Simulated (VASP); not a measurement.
# H6C2O in VASP: a series of runs

H6C2O is run at these levels: r2SCAN+D3(BJ); tasks: single point.

Everything below comes from runs of VASP 6.6.1. Logs are shortened: lines on timing, memory, paths and dates and some standing lists are left out, and cuts for length are marked.

## (1) The cell of the first run

The cell holds a disordered packing, 36 atoms: a = 7.529 Å, b = 7.529 Å, c = 7.529 Å, α = 90.00°, β = 90.00°, γ = 90.00°.

## (2) Single point, r2SCAN+D3(BJ)

Contents of POSCAR:

```
H6C2O
1.0
    7.5290720000      0.0000000000      0.0000000000
    0.0000000000      7.5290720000      0.0000000000
    0.0000000000      0.0000000000      7.5290720000
C O H
8 4 24
Direct
    0.4051495324      0.2562068738      0.6779852816
    0.2350356060      0.1625034267      0.6073391249
    0.7361199362      0.7142580121      0.7158252704
    0.9062205807      0.7272343790      0.8306601398
    0.3298016010      0.8660695501      0.1168669924
    0.2422210865      0.6931000261      0.1777775535
    0.6924624974      0.2767671766      0.2015919093
    0.8165415339      0.1421157880      0.1144496958
    0.2202529077      0.0037853271      0.7162635714
    1.0490137430      0.6588062911      0.7305017139
    0.2465376875      0.5806027622      0.0236549737
    0.9974004764      0.1850161614      0.1684005678
    0.1479199561     -0.0985513221      0.6733631980
    0.1248892294      0.2559678005      0.6127049921
    0.2603508108      0.1391804993      0.4652764644
    0.4094926971      0.3856650594      0.6104736414
    0.3916153279      0.2875786020      0.8240856244
    0.5388047823      0.1951634943      0.6445150212
    1.1458517066      0.6500137069      0.8087583702
    0.9268738564      0.8605443008      0.8829773444
    0.8890073040      0.6367584212      0.9438879054
    0.6092649931      0.7403435643      0.7906950551
    0.7325072731      0.8015463260      0.6002731811
    0.7349112879      0.5802972797      0.6641455946
    0.2125494350      0.4577855013      0.0572182070
    0.3264678569      0.6456971058      0.2863832355
    0.1080345626      0.7084671258      0.2251671919
    0.3088959702      0.9683929175      0.2161222525
    0.4760878897      0.8367830723      0.1033195060
    0.2843245489      0.9033517012     -0.0179039329
    1.0707162848      0.1081142537      0.0950050684
    0.7804813130      0.0051533575      0.1443072931
    0.8222128836      0.1628221911     -0.0295388329
    0.5504662460      0.2641228560      0.1746164733
    0.7172331464      0.2682800749      0.3404005168
    0.7309134512      0.4089215776      0.1565930038
```

Contents of INCAR.step1:

```
SYSTEM = H6C2O
PREC = Accurate
ENCUT = 580
ISMEAR = -1
SIGMA = 0.02
LREAL = Auto
LASPH = .True.
NELM = 120
NBANDS = 64
GGA = PE
ALGO = Normal
EDIFF = 1E-5
LWAVE = .True.
LCHARG = .False.
GGA_COMPAT = .False.
```

Contents of INCAR.step2:

```
SYSTEM = H6C2O
PREC = Accurate
ENCUT = 580
EDIFF = 1E-6
ISMEAR = -1
SIGMA = 0.02
LREAL = Auto
LASPH = .True.
NELM = 120
ALGO = Normal
ISIF = 2
LWAVE = .False.
LCHARG = .False.
METAGGA = R2SCAN
LMIXTAU = .True.
IVDW = 12
VDW_S6 = 1.0
VDW_S8 = 0.78981345
VDW_A1 = 0.49484001
VDW_A2 = 5.73083694
NBANDS = 64
ISTART = 1
GGA_COMPAT = .False.
```

Contents of KPOINTS:

```
Automatic mesh
0
Gamma
  1 1 1
  0 0 0
```

Potentials or basis: VASP PAW PBE potentials, release 64 (C, O, H).

The run is started by

```console
cat potpaw_PBE.64/C/POTCAR potpaw_PBE.64/O/POTCAR potpaw_PBE.64/H/POTCAR > POTCAR
cp INCAR.step1 INCAR
mpirun -np 1 vasp_gam > vasp.out
cp INCAR.step2 INCAR
mpirun -np 1 vasp_gam > vasp.out
```

OUTCAR:

```text
SYSTEM = H6C2O
   PREC = Accurate
   ENCUT = 580
   EDIFF = 1E-6
   ISMEAR = -1
   LREAL = Auto
   LASPH = .True.
   NELM = 120
   ISIF = 2
   METAGGA = R2SCAN
   IVDW = 12
   ISTART = 1
 IVDW          = 12

 ion  position               nearest neighbor table
   1  0.405  0.256  0.678-  16 1.10  17 1.13  18 1.13   2 1.56
   2  0.235  0.163  0.607-  14 1.09  15 1.10   9 1.45   1 1.56
   3  0.736  0.714  0.716-  24 1.08  23 1.09  22 1.13   4 1.55
   4  0.906  0.727  0.831-  20 1.09  21 1.10  10 1.41   3 1.55
   5  0.330  0.866  0.117-  28 1.08  30 1.11  29 1.13   6 1.53
   6  0.242  0.693  0.178-  27 1.08  26 1.09  11 1.44   5 1.53
   7  0.692  0.277  0.202-  35 1.06  36 1.09  34 1.09   8 1.53
   8  0.817  0.142  0.114-  32 1.09  33 1.10  12 1.46   7 1.53
   9  0.220  0.004  0.716-  13 1.00   2 1.45
  10  0.049  0.659  0.731-  19 0.94   4 1.41
  11  0.247  0.581  0.024-  25 0.99   6 1.44
  12  0.997  0.185  0.168-  31 0.97   8 1.46
  13  0.148  0.901  0.673-   9 1.00
  14  0.125  0.256  0.613-   2 1.09
  15  0.260  0.139  0.465-   2 1.10
  16  0.409  0.386  0.610-   1 1.10
  17  0.392  0.288  0.824-   1 1.13
[... 17 lines left out ...]
  35  0.717  0.268  0.340-   7 1.06
  36  0.731  0.409  0.157-   7 1.09

  LATTYP: Found a simple cubic cell.
 ALAT       =     7.5290720000

  Lattice vectors:

 A1 = (   7.5290720000,   0.0000000000,   0.0000000000)
 A2 = (   0.0000000000,   7.5290720000,   0.0000000000)
 A3 = (   0.0000000000,   0.0000000000,   7.5290720000)

Analysis of symmetry for initial positions (statically):
=====================================================================
 Subroutine PRICEL returns:
 Original cell was already a primitive cell.

 Routine SETGRP: Setting up the symmetry group for a
 simple cubic supercell.

 Subroutine GETGRP returns: Found  1 space group operations
 (whereof  1 operations were pure point group operations)
 out of a pool of 48 trial point group operations.

The static configuration has the point symmetry C_1 .

Analysis of symmetry for dynamics (positions and initial velocities):
=====================================================================
 Subroutine PRICEL returns:
 Original cell was already a primitive cell.

 Routine SETGRP: Setting up the symmetry group for a
[... 150 lines left out ...]
   EDIFF  = 0.1E-05   stopping-criterion for ELM
   LREAL  =      T    real-space projection
   EDIFFG = 0.1E-04   stopping-criterion for IOM
   NSW    =      0    number of steps for IOM
   IBRION =     -1    ionic relax: 0-MD 1-quasi-New 2-CG
   NFREE  =      0    steps in history (QN), initial steepest desc. (CG)
   ISIF   =      2    stress and relaxation
   ISYM   =      2    0-nonsym 1-usesym 2-fastsym
   POTIM  = 0.5000    time-step for ionic-motion
   TEBEG  =    0.0;   TEEND  =   0.0 temperature during run
   PSTRESS=    0.0 pullay stress
   NELECT =      80.0000    total number of electrons
   NUPDOWN=      -1.0000    fix difference up-down
   EMIN   =  10.00;   EMAX   =-10.00  energy-range for DOS
   EFERMI =   0.00;   METHOD = LEGACY
   ISMEAR =    -1;   SIGMA  =   0.02  broadening in eV -4-tet -1-fermi 0-gaus
   EFERMI_NEDOS =   21; number of points for ismear=-14 and -15
   IALGO  =     38    algorithm
   IMIX   =      4    mixing-type and parameters
     AMIX     =   0.40;   BMIX     =  1.00
     AMIX_MAG =   1.60;   BMIX_MAG =  1.00
  volume/ion in A,a.u.               =      11.86        80.01
  Fermi-wavevector in a.u.,A,eV,Ry     =   0.936907  1.770498 11.943135  0.877796
  Thomas-Fermi vector in A             =   2.063965
   LORBIT       =      0    0 simple, 1 ext, 2 COOP (PROOUT), +10 PAW based schemes
   METAGGA = R2SCAN    functional components
   LHFCALC =     F    Hartree Fock is set to
   AEXX    =    0.0000 exact exchange contribution
   IVDW    =    12    specifies the selected vdW correction
   LEPSILON=     F    determine dielectric tensor
   LRPA    =     F    only Hartree local field effects (RPA)
 non-spin polarized calculation
  energy-cutoff  :      580.00
  volume of cell :      426.80
 maximum number of plane-waves:      6759
 NGX is ok and might be reduce to    60

 number of electron      80.0000002 magnetization

 Free energy of the ion-electron system (eV)
  ---------------------------------------------------
  ext. energy  EPLUGINS =         0.00000000
  ---------------------------------------------------
  free energy    TOTEN  =      -198.67086374 eV

  energy without entropy =     -198.67086374  energy(sigma->0) =     -198.67086374

 E-fermi :  -3.2639     XC(G=0):  -6.2674

 val. band max:       -3.7697259556   @ k =   0.0000   0.0000   0.0000
 cond. band min:       1.7385145842   @ k =   0.0000   0.0000   0.0000
 fundamental gap:      5.5082405398
 Fermi energy:        -3.2639038886

 k-point     1 :       0.0000    0.0000    0.0000
  band No.  band energies     occupation
      1     -24.4877      2.00000
      2     -24.1733      2.00000
      3     -24.0808      2.00000
      4     -23.3690      2.00000
      5     -16.8853      2.00000
      6     -16.8736      2.00000
[... 44 lines left out ...]
     51       5.3469      0.00000
     52       5.4255      0.00000
 [bands above 52 left out]

------------------------ aborting loop because EDIFF is reached ----------------------------------------

 Edisp (eV)   -0.57620

 E8    (eV) :    -0.0891

  FORCE on cell =-STRESS in cart. coord.  units (eV):
  Direction    XX          YY          ZZ          XY          YZ          ZX
  --------------------------------------------------------------------------------------
  -------------------------------------------------------------------------------------
  Total      -6.34746    -3.76679    -2.00581    -0.06152     0.76922     1.36704
  in kB     -23.82794   -14.14026    -7.52966    -0.23094     2.88758     5.13177
  external pressure =      -15.17 kB  Pullay stress =        0.00 kB

 VOLUME and BASIS-vectors are now :
 -----------------------------------------------------------------------------
  energy-cutoff  :      580.00
  volume of cell :      426.80
      direct lattice vectors                 reciprocal lattice vectors
     7.529072000  0.000000000  0.000000000     0.132818493  0.000000000  0.000000000
     0.000000000  7.529072000  0.000000000     0.000000000  0.132818493  0.000000000
     0.000000000  0.000000000  7.529072000     0.000000000  0.000000000  0.132818493

 POSITION                                       TOTAL-FORCE (eV/Angst)
 -----------------------------------------------------------------------------------
      3.05040      1.92900      5.10460        -0.101079      0.726060      0.063809
      1.76960      1.22350      4.57270         2.143977     -0.490224      0.429526
      5.54230      5.37770      5.38950        -0.310295      0.325575      0.721245
      6.82300      5.47540      6.25410        -1.671013     -0.824118     -0.030997
      2.48310      6.52070      0.87990         0.676179     -0.860090     -0.464375
      1.82370      5.21840      1.33850         1.061523      0.696900     -0.484446
[... 28 lines left out ...]
      5.40010      2.01990      2.56290        -0.092572      0.104940      1.101716
      5.50310      3.07880      1.17900         0.056817      0.136083      0.053202
 -----------------------------------------------------------------------------------
    total drift:                               -0.001158      0.002493     -0.001138

  FREE ENERGIE OF THE ION-ELECTRON SYSTEM (eV)
  ---------------------------------------------------
  free  energy   TOTEN  =      -199.2470589488 eV

  energy  without entropy=     -199.2470589488  energy(sigma->0) =     -199.24705895
```

OUTCAR.step1:

```text
SYSTEM = H6C2O
   PREC = Accurate
   ENCUT = 580
   ISMEAR = -1
   LREAL = Auto
   LASPH = .True.
   NELM = 120
[... 357 lines left out ...]
      1.82370      5.21840      1.33850         1.064455      0.674640     -0.561276
[... 28 lines left out ...]
      5.40010      2.01990      2.56290        -0.059629      0.091111      1.304069
      5.50310      3.07880      1.17900         0.099299      0.328570     -0.010729
 -----------------------------------------------------------------------------------
    total drift:                                0.000261      0.003200     -0.002925

  FREE ENERGIE OF THE ION-ELECTRON SYSTEM (eV)
  ---------------------------------------------------
  free  energy   TOTEN  =      -187.5278306006 eV

  energy  without entropy=     -187.5278306006  energy(sigma->0) =     -187.52783060
```

OSZICAR.step1:

```text
N       E                     dE             d eps       ncg     rms          rms(c)
DAV:   1     0.615410722368E+03    0.61541E+03   -0.41451E+04   128   0.120E+03
DAV:   2    -0.121088545456E+03   -0.73650E+03   -0.68948E+03   160   0.266E+02
DAV:   3    -0.204598633033E+03   -0.83510E+02   -0.82921E+02   160   0.951E+01
DAV:   4    -0.206655505474E+03   -0.20569E+01   -0.20485E+01   168   0.168E+01
DAV:   5    -0.206709243612E+03   -0.53738E-01   -0.53619E-01   160   0.256E+00    0.236E+01
DAV:   6    -0.190390316435E+03    0.16319E+02   -0.30293E+01   160   0.180E+01    0.114E+01
DAV:   7    -0.187954846393E+03    0.24355E+01   -0.51524E+00   160   0.779E+00    0.588E+00
DAV:   8    -0.187531600084E+03    0.42325E+00   -0.10165E+00   160   0.418E+00    0.123E+00
DAV:   9    -0.187517361198E+03    0.14239E-01   -0.12560E-01   160   0.160E+00    0.536E-01
DAV:  10    -0.187526476697E+03   -0.91155E-02   -0.30650E-02   144   0.689E-01    0.237E-01
DAV:  11    -0.187527216097E+03   -0.73940E-03   -0.33943E-03   152   0.259E-01    0.129E-01
DAV:  12    -0.187527885344E+03   -0.66925E-03   -0.21102E-03   144   0.220E-01    0.526E-02
DAV:  13    -0.187527839972E+03    0.45372E-04   -0.40915E-04   168   0.902E-02    0.280E-02
DAV:  14    -0.187527834781E+03    0.51910E-05   -0.11040E-04   144   0.446E-02    0.133E-02
DAV:  15    -0.187527830601E+03    0.41803E-05   -0.16916E-05   112   0.221E-02
   1 F= -.18752783E+03 E0= -.18752783E+03  d E =-.327156E-11
```

It took 4.3 min on 1 thread of Intel Xeon 8481C, shared host; peak memory 0.54 GiB.

Results:

```
Free energy                : -199.2471 eV
Pressure                   : -1.5 GPa
Largest force              : 2.241 eV/Å
Band gap on the k mesh     : 5.51 eV
Dispersion energy per atom : -0.016 eV
```

Forces in eV/Å, atoms in the order of the input:
```
C   -0.101  0.726  0.064
C    2.144 -0.490  0.430
C   -0.310  0.326  0.721
C   -1.671 -0.824 -0.031
C    0.676 -0.860 -0.464
C    1.062  0.697 -0.484
C    0.532 -0.006 -0.800
C    0.132  1.152 -0.797
O   -0.762 -0.157 -0.558
O   -0.728  0.880 -1.751
O   -0.110 -1.507  0.567
O   -0.157 -0.584  0.102
H    0.425  1.088 -0.190
H   -0.457 -0.193  0.453
H   -0.292 -0.569  0.127
H    0.012  0.064  0.154
H    0.298 -0.451 -1.036
H   -1.371 -0.062  0.495
H    1.402 -0.449  1.250
H    0.280  0.293 -0.133
H   -0.183  0.209  0.208
H    1.031 -0.250 -0.299
H    0.349  0.256  0.039
H   -0.263 -0.416 -0.069
H    0.116  1.093 -0.244
H   -0.231 -0.571  0.036
H   -0.554  0.152  0.137
H    0.076  0.312 -0.014
H   -0.944  0.426  0.147
H   -0.020  0.198  0.582
H    0.050  0.208  0.243
H    0.097 -0.169  0.179
H   -0.662 -0.324 -0.116
H    0.172 -0.438 -0.101
H   -0.093  0.105  1.102
H    0.057  0.136  0.053
```

Levels at points of the mesh, in eV from the valence-band top:
| k point | band 37 | band 38 | band 39 | band 40 | band 41 | band 42 | band 43 | band 44 |
| --- | --- | --- | --- | --- | --- | --- | --- | --- |
| (0.00, 0.00, 0.00) | -0.49 | -0.25 | -0.11 | 0.00 | 5.51 | 6.63 | 7.17 | 7.22 |

Caveat: the k points lie up to 0.83 Å⁻¹ apart; the atoms stand as in a frame of molecular dynamics; the PAW data sets were made with another functional, which shifts forces and pressure a little.

[end of part 1 of 2]
